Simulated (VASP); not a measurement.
## MgCdSe2: single point with PBE

MgCdSe2:

```
Mg Cd Se
1.0
     2.13766    1.23418    6.96275
    -2.13766    1.23418    6.96275
     0.00000   -2.46836    6.96275
Mg Cd Se
1 1 2
Direct
  0.00107 0.00107 0.00107
  0.49910 0.49910 0.49910
  0.37203 0.37203 0.37203
  0.87781 0.87781 0.87781
```

```json
{
  "Program": "VASP 6.6.1",
  "Task": "single point",
  "Functional": "PBE",
  "Potentials or basis": "VASP PAW PBE potentials, release 64 (Mg, Cd, Se)",
  "Cutoff": "600 eV",
  "k mesh": "4 × 4 × 4",
  "Occupations": "gaussian, width 0.01 eV",
  "Spin": "no spin polarisation",
  "Dipole correction": "no",
  "Further INCAR settings": "ALGO = Normal; EDIFF = 1e-06; NBANDS = 21"
}
```

```json
{
  "Pressure": "1.5 GPa",
  "Largest force": "0.078 eV/Å",
  "Band gap on the k mesh": "1.32 eV, direct"
}
```

Forces on the atoms (eV/Å):
```
Mg   0.000  0.000  0.005
Cd   0.000  0.000 -0.016
Se   0.000  0.000 -0.067
Se   0.000  0.000  0.078
```

Stress tensor (GPa, compression positive):
```
1.54 0.00 0.00
0.00 1.54 0.00
0.00 0.00 1.31
```

Levels at points of the mesh, in eV from the valence-band top:
```tsv
k point	band 9	band 10	band 11	band 12	band 13	band 14	band 15	band 16	band 17	band 18
(0.00, 0.00, 0.00)	-0.90	-0.90	-0.17	0.00	0.00	1.32	3.25	6.30	6.31	6.31
(0.50, 0.00, 0.00)	-3.20	-1.98	-1.72	-1.36	-1.03	4.00	4.07	5.20	5.94	7.00
(0.50, 0.50, 0.00)	-3.47	-1.65	-1.61	-0.71	-0.66	2.87	3.19	4.29	6.46	6.60
(0.50, 0.50, 0.50)	-2.03	-0.83	-0.83	-0.11	-0.11	2.67	3.40	5.92	6.65	6.65
```

It took 120 s on 1 thread of Intel Xeon 6975P-C, with other jobs on the host, peak memory 0.49 GiB.

Caveat: the k points lie up to 0.43 Å⁻¹ apart.
